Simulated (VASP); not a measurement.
Runs of VASP 6.6.1 on HgTe. The structure is that of space group F-43m (No. 216), or close to it. The cells are those of the table. 

| level | cell | cutoff (eV) | gap on the mesh (eV) | pressure (GPa) |
| --- | --- | --- | --- | --- |
| PBE | a = 4.657 Å, angles 60.0°, 2 atoms | 500 | none | (a) |
| r2SCAN | a = 4.557 Å, angles 60.0°, 2 atoms | 550 | none | 2.9 |
| PBE | a = 4.609 Å, angles 60.0°, 2 atoms | 500 | none | 2.5 |
| r2SCAN | a = 4.605 Å, angles 60.0°, 2 atoms | 550 | none | 1.3 |
| r2SCAN | a = 4.743 Å, angles 60.0°, 2 atoms | 550 | none | -2.0 |
| PBE | a = 4.797 Å, angles 60.0°, 2 atoms | 500 | none | (b) |

Alike in all rows: task single point; potentials or basis VASP PAW PBE potentials, release 64 (Hg, Te); no spin polarisation; k mesh 6 × 6 × 6; smearing fermi-dirac 0.02 eV.

Estimate the missing entries.

(a) 1.2; (b) -1.7.

Caveats: semilocal functionals underestimate gaps, and a narrow one can read as zero; spin-orbit coupling is left out, which moves the levels of the heavy elements; the PAW data sets were made with another functional, which shifts forces and pressure a little (at least some runs).

A k mesh can miss the band edges, and the runs leave out spin-orbit coupling on Hg, Te.

A gap of «none» marks levels without a gap at the run's occupations.

Wall times with 2 atoms in the input: PBE single point (3 runs), 11 to 33 s each; r2SCAN single point (3 runs), 79 to 88 s each. They ran on one MPI rank of Intel Xeon (Emerald Rapids) or Intel Xeon 8481C. Launch command: `mpirun -np 1 vasp_std > vasp.out`. Each time covers all that its run computed. The hosts were shared with other jobs, which can slow a run.
